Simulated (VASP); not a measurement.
Set up this calculation in VASP 6.6.1, as the native input.

* Task: single point
* Functional: r2SCAN
* Potentials or basis: VASP PAW PBE potentials, release 64 (Ge_d)
* Cutoff: 450 eV
* k mesh: 4 × 4 × 2
* Occupations: fermi-dirac, width 0.05 eV
* Spin: no spin polarisation
* Dipole correction: no
* Further INCAR settings: ALGO = Normal; EDIFF = 1e-06; NBANDS = 51

The system is Ge.

```
Ge
1.0
     2.71639   -2.71639    0.00000
     0.00000    2.71639   -2.71639
     5.76356    5.76356    5.76356
Ge
6
Direct
  0.00000 0.00000 0.00276
  0.00000 0.00000 0.24724
  0.33333 0.66667 0.33610
  0.33333 0.66667 0.58057
  0.66667 0.33333 0.66943
  0.66667 0.33333 0.91390
```

One way to write it, as run:

POSCAR

```
Ge
1.0
    2.7163950000     -2.7163950000      0.0000000000
    0.0000000000      2.7163950000     -2.7163950000
    5.7635650000      5.7635650000      5.7635650000
Ge
6
Direct
    0.0000000000      0.0000000000      0.0027630000
    0.0000000000      0.0000000000      0.2472370000
    0.3333330000      0.6666670000      0.3360960000
    0.3333330000      0.6666670000      0.5805700000
    0.6666670000      0.3333330000      0.6694300000
    0.6666670000      0.3333330000      0.9139040000
```

INCAR.step1

```
SYSTEM = Ge
PREC     = Accurate       ! precision mode
ENCUT    = 450            ! plane-wave cutoff, eV
ISMEAR   = -1             ! smearing method
SIGMA    = 0.05           ! smearing width, eV
LREAL    = .False.        ! projectors in reciprocal space
LASPH    = .True.         ! aspherical terms in the spheres
NELM     = 120            ! most SCF steps
NBANDS   = 51             ! bands
GGA      = PE             ! functional
ALGO     = Normal         ! electronic algorithm
EDIFF    = 1E-5           ! SCF threshold, eV
LWAVE    = .True.         ! write WAVECAR
LCHARG   = .False.        ! write CHGCAR
GGA_COMPAT= .False.
```

INCAR.step2

```
SYSTEM = Ge
PREC     = Accurate       ! precision mode
ENCUT    = 450            ! plane-wave cutoff, eV
EDIFF    = 1E-6           ! SCF threshold, eV
ISMEAR   = -1             ! smearing method
SIGMA    = 0.05           ! smearing width, eV
LREAL    = .False.        ! projectors in reciprocal space
LASPH    = .True.         ! aspherical terms in the spheres
NELM     = 120            ! most SCF steps
ALGO     = Normal         ! electronic algorithm
ISIF     = 2              ! what is computed and relaxed
LWAVE    = .False.        ! write WAVECAR
LCHARG   = .False.        ! write CHGCAR
METAGGA  = R2SCAN         ! meta-GGA
LMIXTAU  = .True.       
NBANDS   = 51             ! bands
ISTART   = 1            
GGA_COMPAT= .False.
```

KPOINTS

```
regular mesh
0
Gamma
  4 4 2
  0 0 0
```

Potentials or basis: VASP PAW PBE potentials, release 64 (Ge_d).

The run is started by

```sh
$ cat potpaw_PBE.64/Ge_d/POTCAR > POTCAR
$ cp INCAR.step1 INCAR
$ mpirun -np 1 vasp_std > vasp.out
$ cp INCAR.step2 INCAR
$ mpirun -np 1 vasp_std > vasp.out
```

It gave:

The pressure is 6.1 GPa and the largest force is 0.026 eV/Å. The band gap on the k mesh is 0.16 eV.

Caveat: the k points lie up to 0.47 Å⁻¹ apart; the PAW data sets were made with another functional, which shifts forces and pressure a little.

Wall time 3.3 min on 1 thread of AMD EPYC 7R43 64-Core Processor (Zen 3) (shared host), peak memory 0.2 GiB.
